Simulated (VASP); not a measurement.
# SiO2 (P4_12_12) in VASP: a series of runs

The runs below take SiO2 through single point, with PBE.

Program: VASP 6.6.1. These are calculated values, not measurements. Logs are shortened: lines on timing, memory, paths and dates and some standing lists are left out, and cuts for length are marked.

## 1. The cell of the first run

The structure is tetragonal, space group P4_12_12 (No. 92). The conventional cell has a = 4.871 Å, b = 4.871 Å, c = 6.784 Å, α = 90.00°, β = 90.00°, γ = 90.00°. Si (site symmetry 2) has 4 O at 1.62 to 1.63 Å within 2.2 Å. Within 2.2 Å of O (site symmetry 1) lie 2 Si at 1.62 to 1.63 Å.

## 2. Single point, PBE (13.42 Å³/atom)

File INCAR:

```
SYSTEM = SiO2
  PREC = Accurate
  ENCUT = 520
  EDIFF = 1E-6
  ISMEAR = -1
  SIGMA = 0.02
  LREAL = .False.
  LASPH = .True.
  NELM = 60
  ALGO = Normal
  ISIF = 2
  LWAVE = .False.
  LCHARG = .False.
  GGA = PE
  NBANDS = 44
```

File KPOINTS:

```
regular mesh
0
Gamma
  6 6 5
  0 0 0
```

File POSCAR:

```
SiO2
1.0
    4.8711878428      0.0000000000      0.0000000000
    0.0000000000      4.8711878428      0.0000000000
    0.0000000000      0.0000000000      6.7843195131
Si O
4 8
Direct
    0.3144415300      0.3144415300      0.0000000000
    0.1855584700      0.8144415300      0.2500000000
    0.6855584700      0.6855584700      0.5000000000
    0.8144415300      0.1855584700      0.7500000000
    0.2329364145      0.1350378752      0.1935396139
    0.3649621248      0.7329364145      0.4435396139
    0.7670635855      0.8649621248      0.6935396139
    0.6350378752      0.2670635855      0.9435396139
    0.7329364145      0.3649621248      0.5564603861
    0.8649621248      0.7670635855      0.3064603861
    0.2670635855      0.6350378752      0.0564603861
    0.1350378752      0.2329364145      0.8064603861
```

Potentials or basis: VASP PAW PBE potentials, release 64 (Si, O).

Launch:

```bash
> cat potpaw_PBE.64/Si/POTCAR potpaw_PBE.64/O/POTCAR > POTCAR
> mpirun -np 1 vasp_std > vasp.out
```

OUTCAR:

```text
SYSTEM = SiO2
   PREC = Accurate
   ENCUT = 520
   EDIFF = 1E-6
   ISMEAR = -1
   LREAL = .False.
   LASPH = .True.
   NELM = 60
   ISIF = 2
   GGA = PE

 ion  position               nearest neighbor table
   1  0.314  0.314  0.000-   8 1.62  11 1.62   5 1.63  12 1.63   2 3.03   4 3.03   2 3.03   4 3.03

   2  0.186  0.814  0.250-   5 1.62  10 1.62   6 1.63  11 1.63   1 3.03   3 3.03   1 3.03   3 3.03

   3  0.686  0.686  0.500-   6 1.62   9 1.62   7 1.63  10 1.63   2 3.03   4 3.03   4 3.03   2 3.03

   4  0.814  0.186  0.750-   7 1.62  12 1.62   9 1.63   8 1.63   1 3.03   3 3.03   3 3.03   1 3.03

   5  0.233  0.135  0.194-   2 1.62   1 1.63
   6  0.365  0.733  0.444-   3 1.62   2 1.63
   7  0.767  0.865  0.694-   4 1.62   3 1.63
   8  0.635  0.267  0.944-   1 1.62   4 1.63
   9  0.733  0.365  0.556-   3 1.62   4 1.63
  10  0.865  0.767  0.306-   2 1.62   3 1.63
  11  0.267  0.635  0.056-   1 1.62   2 1.63
  12  0.135  0.233  0.806-   4 1.62   1 1.63

  LATTYP: Found a simple tetragonal cell.
 ALAT       =     4.8711878428
 C/A-ratio  =     1.3927443843

  Lattice vectors:

 A1 = (   4.8711878428,   0.0000000000,   0.0000000000)
 A2 = (   0.0000000000,   4.8711878428,   0.0000000000)
 A3 = (   0.0000000000,   0.0000000000,   6.7843195131)

Analysis of symmetry for initial positions (statically):
=====================================================================
 Subroutine PRICEL returns:
 Original cell was already a primitive cell.

 Routine SETGRP: Setting up the symmetry group for a
 simple tetragonal supercell.

 Subroutine GETGRP returns: Found  8 space group operations
 (whereof  2 operations were pure point group operations)
 out of a pool of 16 trial point group operations.

The static configuration has the point symmetry C_2 .
 The point group associated with its full space group is D_4 .

Analysis of symmetry for dynamics (positions and initial velocities):
=====================================================================
 Subroutine PRICEL returns:
 Original cell was already a primitive cell.

 Routine SETGRP: Setting up the symmetry group for a
 simple tetragonal supercell.

 Subroutine GETGRP returns: Found  8 space group operations
 (whereof  2 operations were pure point group operations)
[... 124 lines left out ...]
   LREAL  =      F    real-space projection
   EDIFFG = 0.1E-04   stopping-criterion for IOM
   NSW    =      0    number of steps for IOM
   IBRION =     -1    ionic relax: 0-MD 1-quasi-New 2-CG
   NFREE  =      0    steps in history (QN), initial steepest desc. (CG)
   ISIF   =      2    stress and relaxation
   ISYM   =      2    0-nonsym 1-usesym 2-fastsym
   POTIM  = 0.5000    time-step for ionic-motion
   TEBEG  =    0.0;   TEEND  =   0.0 temperature during run
   PSTRESS=    0.0 pullay stress
   NELECT =      64.0000    total number of electrons
   NUPDOWN=      -1.0000    fix difference up-down
   EMIN   =  10.00;   EMAX   =-10.00  energy-range for DOS
   EFERMI =   0.00;   METHOD = LEGACY
   ISMEAR =    -1;   SIGMA  =   0.02  broadening in eV -4-tet -1-fermi 0-gaus
   EFERMI_NEDOS =   21; number of points for ismear=-14 and -15
   IALGO  =     38    algorithm
   IMIX   =      4    mixing-type and parameters
     AMIX     =   0.40;   BMIX     =  1.00
     AMIX_MAG =   1.60;   BMIX_MAG =  1.00
  volume/ion in A,a.u.               =      13.42        90.53
  Fermi-wavevector in a.u.,A,eV,Ry     =   1.203768  2.274792 19.715624  1.449057
  Thomas-Fermi vector in A             =   2.339512
   LORBIT       =      0    0 simple, 1 ext, 2 COOP (PROOUT), +10 PAW based schemes
   GGA     = PE    functional components
   LHFCALC =     F    Hartree Fock is set to
   AEXX    =    0.0000 exact exchange contribution
   IVDW    =     0    specifies the selected vdW correction
   LEPSILON=     F    determine dielectric tensor
   LRPA    =     F    only Hartree local field effects (RPA)
 non-spin polarized calculation
  energy-cutoff  :      520.00
  volume of cell :      160.98
 maximum number of plane-waves:      4356
   NGX = 19   NGY = 19   NGZ = 25

 number of electron      64.0000012 magnetization

 Free energy of the ion-electron system (eV)
  ---------------------------------------------------
  ext. energy  EPLUGINS =         0.00000000
  ---------------------------------------------------
  free energy    TOTEN  =       -94.75153759 eV

  energy without entropy =      -94.75153759  energy(sigma->0) =      -94.75153759

 E-fermi :   1.0354     XC(G=0):  -8.8479

 val. band max:        0.6022000589   @ k =   0.0000   0.0000   0.0000
 cond. band min:       6.3188620809   @ k =   0.0000   0.0000   0.0000
 fundamental gap:      5.7166620220
 Fermi energy:         1.0354106884

 k-point     1 :       0.0000    0.0000    0.0000
  band No.  band energies     occupation
      1     -18.8095      2.00000
      2     -17.8892      2.00000
      3     -17.8892      2.00000
      4     -16.7623      2.00000
      5     -16.6543      2.00000
      6     -16.6539      2.00000
[... 1117 lines left out ...]
     43      11.9218      0.00000
     44      11.9224      0.00000

 [... further k-points ...]
[... 5 lines left out ...]
  --------------------------------------------------------------------------------------
  -------------------------------------------------------------------------------------
  Total        3.0994488      3.0994488      2.1233848      0.0000000      0.0000000      0.0000000
  in kB       30.8474306     30.8474306     21.1331016      0.0000000      0.0000000      0.0000000
  external PRESSURE =      27.6093209 kB  Pullay stress =       0.0000000 kB

 VOLUME and BASIS-vectors are now :
 -----------------------------------------------------------------------------
  energy-cutoff  :      520.00
  volume of cell :      160.98
      direct lattice vectors                 reciprocal lattice vectors
     4.871187843  0.000000000  0.000000000     0.205288737  0.000000000  0.000000000
     0.000000000  4.871187843  0.000000000     0.000000000  0.205288737  0.000000000
     0.000000000  0.000000000  6.784319513     0.000000000  0.000000000  0.147398718

 POSITION                                       TOTAL-FORCE (eV/Angst)
 -----------------------------------------------------------------------------------
      1.53170      1.53170      0.00000         0.018991      0.018991      0.000000
      0.90389      3.96730      1.69608        -0.018991      0.018991     -0.000000
      3.33948      3.33948      3.39216        -0.018991     -0.018991      0.000000
      3.96730      0.90389      5.08824         0.018991     -0.018991     -0.000000
      1.13468      0.65779      1.31303        -0.000349      0.006661     -0.010546
      1.77780      3.57027      3.00911        -0.006661     -0.000349     -0.010546
      3.73651      4.21339      4.70519         0.000349     -0.006661     -0.010546
      3.09339      1.30092      6.40127         0.006661      0.000349     -0.010546
      3.57027      1.77780      3.77521        -0.000349     -0.006661      0.010546
      4.21339      3.73651      2.07913        -0.006661      0.000349      0.010546
      1.30092      3.09339      0.38305         0.000349      0.006661      0.010546
      0.65779      1.13468      5.47128         0.006661     -0.000349      0.010546
 -----------------------------------------------------------------------------------
    total drift:                                0.000000     -0.000000     -0.000000

  FREE ENERGIE OF THE ION-ELECTRON SYSTEM (eV)
  ---------------------------------------------------
  free  energy   TOTEN  =       -94.7515375894 eV

  energy  without entropy=      -94.7515375894  energy(sigma->0) =      -94.75153759
```

OSZICAR:

```text
N       E                     dE             d eps       ncg     rms          rms(c)
DAV:   1     0.389982200957E+03    0.38998E+03   -0.33139E+04  2648   0.133E+03
DAV:   2    -0.788134419537E+02   -0.46880E+03   -0.45547E+03  3340   0.311E+02
DAV:   3    -0.106770427654E+03   -0.27957E+02   -0.27824E+02  3256   0.807E+01
DAV:   4    -0.107122376739E+03   -0.35195E+00   -0.35130E+00  3288   0.998E+00
DAV:   5    -0.107128536883E+03   -0.61601E-02   -0.61557E-02  3252   0.128E+00    0.287E+01
DAV:   6    -0.946889916010E+02    0.12440E+02   -0.47683E+01  3100   0.320E+01    0.137E+01
DAV:   7    -0.947334589765E+02   -0.44467E-01   -0.14261E+00  3184   0.507E+00    0.500E+00
DAV:   8    -0.947337998951E+02   -0.34092E-03   -0.64484E-02  3224   0.164E+00    0.197E+00
DAV:   9    -0.947495263968E+02   -0.15727E-01   -0.35363E-02  3000   0.117E+00    0.356E-01
DAV:  10    -0.947515541729E+02   -0.20278E-02   -0.43206E-03  3144   0.310E-01    0.118E-01
DAV:  11    -0.947515239621E+02    0.30211E-04   -0.10022E-03  3112   0.166E-01    0.128E-02
DAV:  12    -0.947515357535E+02   -0.11791E-04   -0.34538E-05  3224   0.281E-02    0.165E-02
DAV:  13    -0.947515367297E+02   -0.97628E-06   -0.10891E-05  3108   0.158E-02    0.485E-03
DAV:  14    -0.947515375894E+02   -0.85968E-06   -0.78787E-07  2104   0.489E-03
   1 F= -.94751538E+02 E0= -.94751538E+02  d E =-.243701E-11
```

It took 2.4 min on 1 thread of Intel Xeon Platinum 8259CL at 2.50GHz (Skylake/Cascade Lake), shared host; peak memory 0.31 GiB.

Results:

- Free energy: -94.7515 eV
- Pressure: 2.8 GPa
- Largest force: 0.027 eV/Å
- Band gap on the k mesh: 5.72 eV

Forces on the atoms (eV/Å):
```
Si   0.019  0.019  0.000
Si  -0.019  0.019  0.000
Si  -0.019 -0.019  0.000
Si   0.019 -0.019  0.000
O    0.000  0.007 -0.011
O   -0.007  0.000 -0.011
O    0.000 -0.007 -0.011
O    0.007  0.000 -0.011
O    0.000 -0.007  0.011
O   -0.007  0.000  0.011
O    0.000  0.007  0.011
O    0.007  0.000  0.011
```

A k mesh can miss the band edges.

## 3. Single point, PBE (13.70 Å³/atom)

This run uses another cell than the first one, of 13.70 Å³/atom.

File INCAR:

```
SYSTEM = SiO2
ALGO = Normal
EDIFF = 1E-6
ENCUT = 520
GGA = PE
ISIF = 2
ISMEAR = -1
LASPH = .True.
LCHARG = .False.
LREAL = .False.
LWAVE = .False.
NBANDS = 44
NELM = 100
PREC = Accurate
SIGMA = 0.02
```

File KPOINTS:

```
k-points
0
Gamma
  6 6 5
  0 0 0
```

File POSCAR:

```
SiO2
1.0
    4.9054931128      0.0000000000      0.0000000000
    0.0000000000      4.9054931128      0.0000000000
    0.0000000000      0.0000000000      6.8320979853
Si O
4 8
Direct
    0.3117136092      0.3117136092      0.0000000000
    0.1882863908      0.8117136092      0.2500000000
    0.6882863908      0.6882863908      0.5000000000
    0.8117136092      0.1882863908      0.7500000000
    0.2339578137      0.1290876907      0.1906881418
    0.3709123093      0.7339578137      0.4406881418
    0.7660421863      0.8709123093      0.6906881418
    0.6290876907      0.2660421863      0.9406881418
    0.7339578137      0.3709123093      0.5593118582
    0.8709123093      0.7660421863      0.3093118582
    0.2660421863      0.6290876907      0.0593118582
    0.1290876907      0.2339578137      0.8093118582
```

Potentials or basis: VASP PAW PBE potentials, release 64 (Si, O).

Launch:

```bash
> cat potpaw_PBE.64/Si/POTCAR potpaw_PBE.64/O/POTCAR > POTCAR
> mpirun -np 1 vasp_std > vasp.out
```

OUTCAR:

```text
SYSTEM = SiO2
   EDIFF = 1E-6
   ENCUT = 520
   GGA = PE
   ISIF = 2
   ISMEAR = -1
   LASPH = .True.
   LREAL = .False.
   NELM = 100
   PREC = Accurate

 ion  position               nearest neighbor table
   1  0.312  0.312  0.000-   8 1.62  11 1.62   5 1.63  12 1.63   2 3.05   4 3.05   2 3.05   4 3.05

   2  0.188  0.812  0.250-   5 1.62  10 1.62   6 1.63  11 1.63   1 3.05   3 3.05   1 3.05   3 3.05

   3  0.688  0.688  0.500-   6 1.62   9 1.62   7 1.63  10 1.63   2 3.05   4 3.05   4 3.05   2 3.05

   4  0.812  0.188  0.750-   7 1.62  12 1.62   9 1.63   8 1.63   1 3.05   3 3.05   3 3.05   1 3.05

   5  0.234  0.129  0.191-   2 1.62   1 1.63
   6  0.371  0.734  0.441-   3 1.62   2 1.63
   7  0.766  0.871  0.691-   4 1.62   3 1.63
   8  0.629  0.266  0.941-   1 1.62   4 1.63
   9  0.734  0.371  0.559-   3 1.62   4 1.63
  10  0.871  0.766  0.309-   2 1.62   3 1.63
  11  0.266  0.629  0.059-   1 1.62   2 1.63
  12  0.129  0.234  0.809-   4 1.62   1 1.63

  LATTYP: Found a simple tetragonal cell.
 ALAT       =     4.9054931128
 C/A-ratio  =     1.3927443843

  Lattice vectors:

 A1 = (   4.9054931128,   0.0000000000,   0.0000000000)
 A2 = (   0.0000000000,   4.9054931128,   0.0000000000)
 A3 = (   0.0000000000,   0.0000000000,   6.8320979853)

Analysis of symmetry for initial positions (statically):
=====================================================================
 Subroutine PRICEL returns:
 Original cell was already a primitive cell.

 Routine SETGRP: Setting up the symmetry group for a
 simple tetragonal supercell.

 Subroutine GETGRP returns: Found  8 space group operations
 (whereof  2 operations were pure point group operations)
 out of a pool of 16 trial point group operations.

[... 154 lines left out ...]
   IMIX   =      4    mixing-type and parameters
     AMIX     =   0.40;   BMIX     =  1.00
     AMIX_MAG =   1.60;   BMIX_MAG =  1.00
  volume/ion in A,a.u.               =      13.70        92.46
  Fermi-wavevector in a.u.,A,eV,Ry     =   1.195350  2.258884 19.440836  1.428861
  Thomas-Fermi vector in A             =   2.331317
   LORBIT       =      0    0 simple, 1 ext, 2 COOP (PROOUT), +10 PAW based schemes
   GGA     = PE    functional components
   LHFCALC =     F    Hartree Fock is set to
   AEXX    =    0.0000 exact exchange contribution
   IVDW    =     0    specifies the selected vdW correction
   LEPSILON=     F    determine dielectric tensor
   LRPA    =     F    only Hartree local field effects (RPA)
 non-spin polarized calculation
  energy-cutoff  :      520.00
  volume of cell :      164.41
 maximum number of plane-waves:      4444
   NGX = 19   NGY = 19   NGZ = 25

 number of electron      63.9999984 magnetization

 Free energy of the ion-electron system (eV)
  ---------------------------------------------------
  ext. energy  EPLUGINS =         0.00000000
  ---------------------------------------------------
  free energy    TOTEN  =       -94.80741251 eV

  energy without entropy =      -94.80741251  energy(sigma->0) =      -94.80741251

 E-fermi :   0.8289     XC(G=0):  -8.7247

 val. band max:        0.4421860843   @ k =   0.0000   0.0000   0.0000
 cond. band min:       6.1293620353   @ k =   0.0000   0.0000   0.0000
 fundamental gap:      5.6871759510
 Fermi energy:         0.8289390683

 k-point     1 :       0.0000    0.0000    0.0000
  band No.  band energies     occupation
      1     -18.9468      2.00000
      2     -18.0389      2.00000
      3     -18.0389      2.00000
      4     -16.9130      2.00000
      5     -16.8159      2.00000
      6     -16.8154      2.00000
[... 1117 lines left out ...]
     43      11.7515      0.00000
     44      11.7519      0.00000

 [... further k-points ...]
[... 5 lines left out ...]
  --------------------------------------------------------------------------------------
  -------------------------------------------------------------------------------------
  Total        2.5804035      2.5804035      1.7916460      0.0000000      0.0000000      0.0000000
  in kB       25.1465713     25.1465713     17.4599642      0.0000000      0.0000000      0.0000000
  external PRESSURE =      22.5843689 kB  Pullay stress =       0.0000000 kB

 VOLUME and BASIS-vectors are now :
 -----------------------------------------------------------------------------
  energy-cutoff  :      520.00
  volume of cell :      164.41
      direct lattice vectors                 reciprocal lattice vectors
     4.905493113  0.000000000  0.000000000     0.203853104  0.000000000  0.000000000
     0.000000000  4.905493113  0.000000000     0.000000000  0.203853104  0.000000000
     0.000000000  0.000000000  6.832097985     0.000000000  0.000000000  0.146367924

 POSITION                                       TOTAL-FORCE (eV/Angst)
 -----------------------------------------------------------------------------------
      1.52911      1.52911      0.00000         0.000018      0.000018      0.000000
      0.92364      3.98186      1.70802        -0.000018      0.000018      0.000000
      3.37638      3.37638      3.41605        -0.000018     -0.000018      0.000000
      3.98186      0.92364      5.12407         0.000018     -0.000018      0.000000
      1.14768      0.63324      1.30280         0.008071      0.013254     -0.001649
      1.81951      3.60043      3.01082        -0.013254      0.008071     -0.001649
      3.75781      4.27225      4.71885        -0.008071     -0.013254     -0.001649
      3.08599      1.30507      6.42687         0.013254     -0.008071     -0.001649
      3.60043      1.81951      3.82127         0.008071     -0.013254      0.001649
      4.27225      3.75781      2.11325        -0.013254     -0.008071      0.001649
      1.30507      3.08599      0.40522        -0.008071      0.013254      0.001649
      0.63324      1.14768      5.52930         0.013254      0.008071      0.001649
 -----------------------------------------------------------------------------------
    total drift:                               -0.000000      0.000000      0.000000

  FREE ENERGIE OF THE ION-ELECTRON SYSTEM (eV)
  ---------------------------------------------------
  free  energy   TOTEN  =       -94.8074125125 eV

  energy  without entropy=      -94.8074125125  energy(sigma->0) =      -94.80741251
```

stdout:

```text
POSCAR found type information on POSCAR SiO
 POSCAR found :  2 types and      12 ions
 scaLAPACK will be used
 LDA part: xc-table for (Slater+PW92), standard interpolation
 POSCAR, INCAR and KPOINTS ok, starting setup
 FFT: planning ... GRIDC
 FFT: planning ... GRID_SOFT
 FFT: planning ... GRID
 WAVECAR not read
 entering main loop
```

Run time: 2.7 min. Hardware: 1 thread of Intel Xeon Platinum 8259CL at 2.50GHz (Skylake/Cascade Lake), shared host; peak memory 0.33 GiB.

What came out:

```
Free energy            : -94.8074 eV
Pressure               : 2.3 GPa
Largest force          : 0.016 eV/Å
Band gap on the k mesh : 5.69 eV
```

Forces on the atoms (eV/Å):
```
Si   0.000  0.000  0.000
Si   0.000  0.000  0.000
Si   0.000  0.000  0.000
Si   0.000  0.000  0.000
O    0.008  0.013 -0.002
O   -0.013  0.008 -0.002
O   -0.008 -0.013 -0.002
O    0.013 -0.008 -0.002
O    0.008 -0.013  0.002
O   -0.013 -0.008  0.002
O   -0.008  0.013  0.002
O    0.013  0.008  0.002
```

A k mesh can miss the band edges.

[end of part 1 of 2]
